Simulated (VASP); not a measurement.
# Si16C (a cell with a defect) in VASP: single point with PBEsol

Aim: the single point of Si16C (a cell with a defect) with PBEsol.

Program: VASP 6.6.1. These are calculated values, not measurements. Logs are shortened: lines on timing, memory, paths and dates and some standing lists are left out, and cuts for length are marked.

## (1) The cell of the first run

The cell holds a defect, 17 atoms: a = 7.679 Å, b = 7.679 Å, c = 7.679 Å, α = 60.00°, β = 60.00°, γ = 60.00°.

## (2) Single point, PBEsol, collinear spin

The input, INCAR:

```
ALGO     = Normal         # electronic algorithm
EDIFF    = 1E-6           # SCF threshold, eV
ENCUT    = 520            # plane-wave cutoff, eV
GGA      = PS             # functional
ISIF     = 2              # what is computed and relaxed
ISMEAR   = -1             # smearing method
ISPIN    = 2              # spin polarisation
LASPH    = True           # aspherical terms in the spheres
LCHARG   = False          # write CHGCAR
LORBIT   = 11             # projections on sites
LREAL    = Auto         
LWAVE    = False          # write WAVECAR
MAGMOM   = 0 0 0 0 0 0 0 0 0 0 0 0 0 0 0 0 1 # initial moments
NBANDS   = 52             # bands
NELM     = 150            # most SCF steps
PREC     = Accurate       # precision mode
SIGMA    = 0.05           # smearing width, eV
```

The input, KPOINTS:

```
k-points
0
Gamma
  2 2 2
```

The input, POSCAR:

```
Si16C
1.0
    0.0000000000      5.4300000000      5.4300000000
    5.4300000000      0.0000000000      5.4300000000
    5.4300000000      5.4300000000      0.0000000000
Si C
16 1
Direct
   -0.0029928908      0.0100560091     -0.0213212415
    0.1063752823      0.1399880982      0.1128559711
   -0.0139347406      0.0107115582      0.4863994548
    0.1046393196      0.1470396398      0.6055708190
   -0.0082583443      0.5131490715     -0.0250655501
    0.1275027081      0.6409055541      0.0795249601
   -0.0289436566      0.5210099878      0.4729893981
    0.1009475811      0.6369724066      0.6017789832
    0.4789518497      0.0337798103     -0.0213699655
    0.6313638207      0.0952193381      0.1315883747
    0.4779393154      0.0099899499      0.4972347526
    0.6123786254      0.1403934969      0.6059629984
    0.5703233557      0.4421474449      0.0713028210
    0.6311631585      0.6672470262      0.1312275947
    0.4743000607      0.5136475374      0.4918246021
    0.5778049566      0.6406822484      0.6295173947
    0.4076506987      0.5837220224      0.9096021326
```

Potentials or basis: VASP PAW PBE potentials, release 64 (Si, C).

Started as:

```
$ cat potpaw_PBE.64/Si/POTCAR potpaw_PBE.64/C/POTCAR > POTCAR
$ mpirun -np 1 vasp_std > vasp.out
```

OUTCAR:

```text
EDIFF = 1E-6
   ENCUT = 520
   GGA = PS
   ISIF = 2
   ISMEAR = -1
   ISPIN = 2
   LASPH = True
   LORBIT = 11
   LREAL = Auto
   NELM = 150
   PREC = Accurate

 ion  position               nearest neighbor table
   1  0.997  0.010  0.979-  10 2.31   6 2.32   4 2.34   2 2.34
   2  0.106  0.140  0.113-   9 2.34   5 2.34   3 2.34   1 2.34
   3  0.986  0.011  0.486-   2 2.34  12 2.34   8 2.35   4 2.35
   4  0.105  0.147  0.606-   1 2.34  11 2.34   3 2.35   7 2.35
   5  0.992  0.513  0.975-  14 2.31   6 2.31   2 2.34   8 2.34
   6  0.128  0.641  0.080-  17 1.83   5 2.31   1 2.32   7 2.47  13 2.93
   7  0.971  0.521  0.473-   4 2.35   8 2.35  16 2.47   6 2.47
   8  0.101  0.637  0.602-   5 2.34  15 2.34   3 2.35   7 2.35
   9  0.479  0.034  0.979-  14 2.33  10 2.34   2 2.34  12 2.34
  10  0.631  0.095  0.132-  13 2.29   1 2.31  11 2.31   9 2.34
  11  0.478  0.010  0.497-  10 2.31  16 2.32   4 2.34  12 2.34
  12  0.612  0.140  0.606-   9 2.34  15 2.34   3 2.34  11 2.34
  13  0.570  0.442  0.071-  17 1.77  14 2.29  10 2.29  16 2.93   6 2.93
  14  0.631  0.667  0.131-  13 2.29   5 2.31  15 2.31   9 2.33
  15  0.474  0.514  0.492-  14 2.31  16 2.31  12 2.34   8 2.34
  16  0.578  0.641  0.630-  17 1.83  15 2.31  11 2.32   7 2.47  13 2.93
  17  0.408  0.584  0.910-  13 1.77   6 1.83  16 1.83

  LATTYP: Found a face centered cubic cell.
 ALAT       =    10.8600000000

  Lattice vectors:

 A1 = (   0.0000000000,   5.4300000000,   5.4300000000)
 A2 = (   5.4300000000,   0.0000000000,   5.4300000000)
 A3 = (   5.4300000000,   5.4300000000,   0.0000000000)

Analysis of symmetry for initial positions (statically):
=====================================================================
 Subroutine PRICEL returns:
 Original cell was already a primitive cell.

 Routine SETGRP: Setting up the symmetry group for a
 face centered cubic supercell.

 Subroutine GETGRP returns: Found  1 space group operations
 (whereof  1 operations were pure point group operations)
 out of a pool of 48 trial point group operations.

The static configuration has the point symmetry C_1 .

Analysis of symmetry for dynamics (positions and initial velocities):
=====================================================================
 Subroutine PRICEL returns:
 Original cell was already a primitive cell.

 Routine SETGRP: Setting up the symmetry group for a
 face centered cubic supercell.

 Subroutine GETGRP returns: Found  1 space group operations
 (whereof  1 operations were pure point group operations)
 out of a pool of 48 trial point group operations.

The dynamic configuration has the point symmetry C_1 .

Analysis of structural, dynamic, and magnetic symmetry:
=====================================================================
 Subroutine PRICEL returns:
 Original cell was already a primitive cell.

 Routine SETGRP: Setting up the symmetry group for a
 face centered cubic supercell.

 Subroutine GETGRP returns: Found  1 space group operations
 (whereof  1 operations were pure point group operations)
 out of a pool of 48 trial point group operations.

The overall configuration has the point symmetry C_1 .

 Subroutine INISYM returns: Found  1 space group operations
 (whereof  1 operations are pure point group operations),
 and found     1 'primitive' translations

----------------------------------------------------------------------------------------

                                     Primitive cell

  volume of cell :     320.2060

  direct lattice vectors                    reciprocal lattice vectors
     0.000000000  5.430000000  5.430000000    -0.092081031  0.092081031  0.092081031
     5.430000000  0.000000000  5.430000000     0.092081031 -0.092081031  0.092081031
     5.430000000  5.430000000  0.000000000     0.092081031  0.092081031 -0.092081031

  length of vectors
     7.679179644  7.679179644  7.679179644     0.159489025  0.159489025  0.159489025

  position of ions in fractional coordinates (direct lattice)
     0.997007109  0.010056009  0.978678759
     0.106375282  0.139988098  0.112855971
     0.986065259  0.010711558  0.486399455
     0.104639320  0.147039640  0.605570819
     0.991741656  0.513149072  0.974934450
     0.127502708  0.640905554  0.079524960
[... 9 lines left out ...]
     0.577804957  0.640682248  0.629517395
     0.407650699  0.583722022  0.909602133

  ion indices of the primitive-cell ions
   primitive index   ion index
                 1           1
                 2           2
                 3           3
                 4           4
[... 32 lines left out ...]
  Shift w.r.t. Gamma in fractional coordinates (k-lattice)
     0.000000000  0.000000000  0.000000000

 Subroutine IBZKPT returns following result:
 ===========================================

 Found      8 irreducible k-points:

 Following reciprocal coordinates:
            Coordinates               Weight
  0.000000  0.000000  0.000000      1.000000
  0.500000  0.000000  0.000000      1.000000
  0.000000  0.500000  0.000000      1.000000
  0.000000  0.000000  0.500000      1.000000
  0.500000  0.500000  0.500000      1.000000
  0.500000  0.500000  0.000000      1.000000
  0.000000  0.500000  0.500000      1.000000
  0.500000  0.000000  0.500000      1.000000
   k-points           NKPTS =      8   k-points in BZ     NKDIM =      8   number of bands    NBANDS=     52
   number of dos      NEDOS =    301   number of ions     NIONS =     17
   total plane-waves  NPLWV = 216000
   dimension x,y,z NGX =    60 NGY =   60 NGZ =   60
   dimension x,y,z NGXF=   120 NGYF=  120 NGZF=  120
   ions per type =              16   1
   NGX,Y,Z   is equivalent  to a cutoff of  12.99, 12.99, 12.99 a.u.
   NGXF,Y,Z  is equivalent  to a cutoff of  25.98, 25.98, 25.98 a.u.
 SYSTEM =  unknown system
   PREC   = accura    normal or accurate (medium, high low for compatibility)
   ISTART =      0    job   : 0-new  1-cont  2-samecut
   ICHARG =      2    charge: 1-file 2-atom 10-const
   ISPIN  =      2    spin polarized calculation?
   LNONCOLLINEAR =      F non collinear calculations
   LSORBIT =      F    spin-orbit coupling
   LASPH  =      T    aspherical Exc in radial PAW
   ENCUT  =  520.0 eV  38.22 Ry    6.18 a.u.  14.28 14.28 14.28*2*pi/ulx,y,z
   NELM   =    150;   NELMIN=  2; NELMDL= -5     # of ELM steps
   EDIFF  = 0.1E-05   stopping-criterion for ELM
   LREAL  =      T    real-space projection
   EDIFFG = 0.1E-04   stopping-criterion for IOM
   NSW    =      0    number of steps for IOM
   IBRION =     -1    ionic relax: 0-MD 1-quasi-New 2-CG
   NFREE  =      0    steps in history (QN), initial steepest desc. (CG)
   ISIF   =      2    stress and relaxation
   ISYM   =      2    0-nonsym 1-usesym 2-fastsym
   POTIM  = 0.5000    time-step for ionic-motion
   TEBEG  =    0.0;   TEEND  =   0.0 temperature during run
   PSTRESS=    0.0 pullay stress
   NELECT =      68.0000    total number of electrons
   NUPDOWN=      -1.0000    fix difference up-down
   EMIN   =  10.00;   EMAX   =-10.00  energy-range for DOS
   EFERMI =   0.00;   METHOD = LEGACY
   ISMEAR =    -1;   SIGMA  =   0.05  broadening in eV -4-tet -1-fermi 0-gaus
   EFERMI_NEDOS =   21; number of points for ismear=-14 and -15
   IALGO  =     38    algorithm
   IMIX   =      4    mixing-type and parameters
     AMIX     =   0.40;   BMIX     =  1.00
     AMIX_MAG =   1.60;   BMIX_MAG =  1.00
  volume/ion in A,a.u.               =      18.84       127.11
  Fermi-wavevector in a.u.,A,eV,Ry     =   0.976715  1.845724 12.979587  0.953973
  Thomas-Fermi vector in A             =   2.107356
   LORBIT       =     11    0 simple, 1 ext, 2 COOP (PROOUT), +10 PAW based schemes
   GGA     = PS    functional components
   LHFCALC =     F    Hartree Fock is set to
   AEXX    =    0.0000 exact exchange contribution
   IVDW    =     0    specifies the selected vdW correction
   LEPSILON=     F    determine dielectric tensor
   LRPA    =     F    only Hartree local field effects (RPA)
 spin polarized calculation
  energy-cutoff  :      520.00
  volume of cell :      320.21
 maximum number of plane-waves:      8646
 NGX is ok and might be reduce to    60

 number of electron      68.0000000 magnetization       0.0015536

 Free energy of the ion-electron system (eV)
  ---------------------------------------------------
  ext. energy  EPLUGINS =         0.00000000
  ---------------------------------------------------
  free energy    TOTEN  =       -96.87851644 eV

  energy without entropy =      -96.84899707  energy(sigma->0) =      -96.86375676

 E-fermi :   6.3274     XC(G=0):  -9.6989

 val. band max:        6.3168085111   @ k =   0.0000   0.5000   0.0000
 cond. band min:       6.5167278139   @ k =   0.5000   0.0000   0.5000
 fundamental gap:      0.1999193028
 Fermi energy:         6.3274003025

 spin component 1

 k-point     1 :       0.0000    0.0000    0.0000
  band No.  band energies     occupation
      1      -7.0291      1.00000
      2      -5.3750      1.00000
      3      -3.8783      1.00000
      4      -3.8673      1.00000
      5      -3.8346      1.00000
      6      -2.9774      1.00000
[... 381 lines left out ...]
     45      10.2808      0.00000
     46      10.2890      0.00000
 Fermi energy:         6.3274003025

 spin component 2

 k-point     1 :       0.0000    0.0000    0.0000
  band No.  band energies     occupation
      1      -7.0287      1.00000
      2      -5.3748      1.00000
      3      -3.8782      1.00000
      4      -3.8672      1.00000
      5      -3.8345      1.00000
      6      -2.9773      1.00000
[... 381 lines left out ...]
     45      10.2808      0.00000
     46      10.2890      0.00000
 [bands above 46 left out]

------------------------ aborting loop because EDIFF is reached ----------------------------------------

  FORCE on cell =-STRESS in cart. coord.  units (eV):
  Direction    XX          YY          ZZ          XY          YZ          ZX
  --------------------------------------------------------------------------------------
  -------------------------------------------------------------------------------------
  Total        2.8156634      9.4353666      2.8174977     -0.0382580     -0.0089286      2.5200293
  in kB       14.0884052     47.2106387     14.0975835     -0.1914272     -0.0446750     12.6091756
  external PRESSURE =      25.1322091 kB  Pullay stress =       0.0000000 kB

 VOLUME and BASIS-vectors are now :
 -----------------------------------------------------------------------------
  energy-cutoff  :      520.00
  volume of cell :      320.21
      direct lattice vectors                 reciprocal lattice vectors
     0.000000000  5.430000000  5.430000000    -0.092081031  0.092081031  0.092081031
     5.430000000  0.000000000  5.430000000     0.092081031 -0.092081031  0.092081031
     5.430000000  5.430000000  0.000000000     0.092081031  0.092081031 -0.092081031

 POSITION                                       TOTAL-FORCE (eV/Angst)
 -----------------------------------------------------------------------------------
      5.36883     10.72797      5.46835         0.000308     -0.002210     -0.019612
      1.37294      1.19043      1.33775        -0.001770      0.002898     -0.008390
      2.69931      7.99548      5.41250         0.016328     -0.016418      0.003512
      4.08667      3.85644      1.36662         0.007322      0.004480      0.018997
      8.08029     10.67905      8.17156         0.028942      0.006631     -0.019275
      3.91194      1.12416      4.17246        -0.023450     -0.027969     -0.018373
[... 9 lines left out ...]
      6.89718      6.55576      6.61639        -0.020086     -0.051570     -0.019437
      8.10875      7.15268      5.38315        -0.002771      0.033081      0.002111
 -----------------------------------------------------------------------------------
    total drift:                                0.002530      0.002495      0.000702

  FREE ENERGIE OF THE ION-ELECTRON SYSTEM (eV)
  ---------------------------------------------------
  free  energy   TOTEN  =       -96.8785164450 eV

  energy  without entropy=      -96.8489970655  energy(sigma->0) =      -96.86375676

 total charge

# of ion       s       p       d       tot
------------------------------------------
    1        0.752   0.954   0.000   1.706
    2        0.741   0.955   0.000   1.696
    3        0.738   0.960   0.000   1.698
    4        0.740   0.956   0.000   1.696
    5        0.751   0.952   0.000   1.704
    6        0.747   0.928   0.000   1.675
[... 9 lines left out ...]
   16        0.747   0.928   0.000   1.675
   17        0.877   1.599   0.000   2.476
--------------------------------------------------
tot         12.889  16.721   0.000  29.610

 magnetization (x)

# of ion       s       p       d       tot
------------------------------------------
    1        0.000   0.000   0.000   0.000
    2       -0.000  -0.000   0.000  -0.000
    3       -0.000   0.000   0.000   0.000
    4       -0.000  -0.000   0.000  -0.000
    5        0.000   0.000   0.000   0.000
    6        0.000   0.000   0.000   0.000
[... 9 lines left out ...]
   16        0.000   0.000   0.000   0.000
   17        0.000   0.000   0.000   0.000
--------------------------------------------------
tot          0.000   0.000   0.000   0.000
```

Wall time 8.3 min (1 thread of Intel Xeon Platinum 8259CL at 2.50GHz (Skylake/Cascade Lake), shared host); peak memory 0.7 GiB.

What came out:

```
Free energy                                           : -96.8785 eV
Pressure                                              : 2.5 GPa
Largest force                                         : 0.059 eV/Å
Band gap on the k mesh                                : zero (filled and empty bands overlap)
Net moment                                            : 0.00 μB per cell
Valence electrons inside the program's atomic spheres : Si 1.71, 1.70, 1.68, 1.65, 1.69, 1.72 (each value once); C 2.48
```

Forces in eV/Å, atoms in the order of the input:
```
Si   0.000 -0.002 -0.020
Si  -0.002  0.003 -0.008
Si   0.016 -0.016  0.004
Si   0.007  0.004  0.019
Si   0.029  0.007 -0.019
Si  -0.023 -0.028 -0.018
Si   0.001 -0.001  0.012
Si   0.007  0.000  0.020
Si   0.001  0.006  0.002
Si   0.003  0.011 -0.002
Si  -0.009  0.005 -0.003
Si  -0.010  0.003 -0.003
Si   0.038  0.016  0.038
Si  -0.020 -0.003 -0.024
Si  -0.016  0.014  0.020
Si  -0.020 -0.052 -0.019
C   -0.003  0.033  0.002
```

Levels at points of the mesh, in eV from the Fermi level:
Spin up:
| k point | band 31 | band 32 | band 33 | band 34 | band 35 | band 36 | band 37 | band 38 |
| --- | --- | --- | --- | --- | --- | --- | --- | --- |
| (0.00, 0.00, 0.00) | -1.26 | -0.83 | -0.62 | -0.55 | -0.35 | -0.23 | 0.19 | 0.30 |
| (0.50, 0.00, 0.00) | -1.43 | -1.25 | -1.05 | -0.05 | 0.42 | 0.63 | 0.89 | 1.04 |
| (0.00, 0.50, 0.00) | -1.28 | -1.28 | -1.09 | -0.01 | 0.30 | 0.64 | 0.79 | 1.01 |
| (0.00, 0.00, 0.50) | -1.43 | -1.25 | -1.05 | -0.05 | 0.42 | 0.63 | 0.89 | 1.04 |
| (0.50, 0.50, 0.50) | -1.32 | -1.27 | -1.14 | -0.15 | 0.50 | 0.58 | 0.89 | 0.98 |
| (0.50, 0.50, 0.00) | -1.88 | -1.75 | -1.12 | -0.82 | 0.75 | 1.15 | 1.27 | 1.76 |
| (0.00, 0.50, 0.50) | -1.88 | -1.75 | -1.13 | -0.81 | 0.75 | 1.15 | 1.27 | 1.76 |
| (0.50, 0.00, 0.50) | -1.87 | -1.78 | -1.14 | 0.19 | 0.40 | 1.10 | 1.39 | 1.60 |
Spin down:
```csv
k point,band 30,band 31,band 32,band 33,band 34,band 35,band 36,band 37,band 38,band 39
"(0.00, 0.00, 0.00)",-1.45,-1.26,-0.83,-0.62,-0.55,-0.35,-0.23,0.19,0.30,0.53
"(0.50, 0.00, 0.00)",-1.66,-1.43,-1.25,-1.05,-0.05,0.42,0.63,0.89,1.04,1.10
"(0.00, 0.50, 0.00)",-1.80,-1.28,-1.28,-1.09,-0.01,0.30,0.64,0.79,1.01,1.09
"(0.00, 0.00, 0.50)",-1.65,-1.43,-1.25,-1.05,-0.05,0.42,0.64,0.89,1.04,1.10
"(0.50, 0.50, 0.50)",-1.73,-1.32,-1.27,-1.14,-0.15,0.50,0.58,0.89,0.98,1.05
"(0.50, 0.50, 0.00)",-1.92,-1.88,-1.75,-1.12,-0.82,0.75,1.15,1.27,1.76,1.96
"(0.00, 0.50, 0.50)",-1.93,-1.88,-1.75,-1.13,-0.81,0.75,1.15,1.27,1.76,1.96
"(0.50, 0.00, 0.50)",-1.89,-1.87,-1.78,-1.14,0.19,0.40,1.10,1.39,1.60,1.62
```

Caveat: the k points lie up to 0.50 Å⁻¹ apart, too coarse for converged energies and pressures of a metal; the PAW data sets were made with another functional, which shifts forces and pressure a little.

The gap in the log of VASP goes by the Fermi energy; the results here count the filled bands.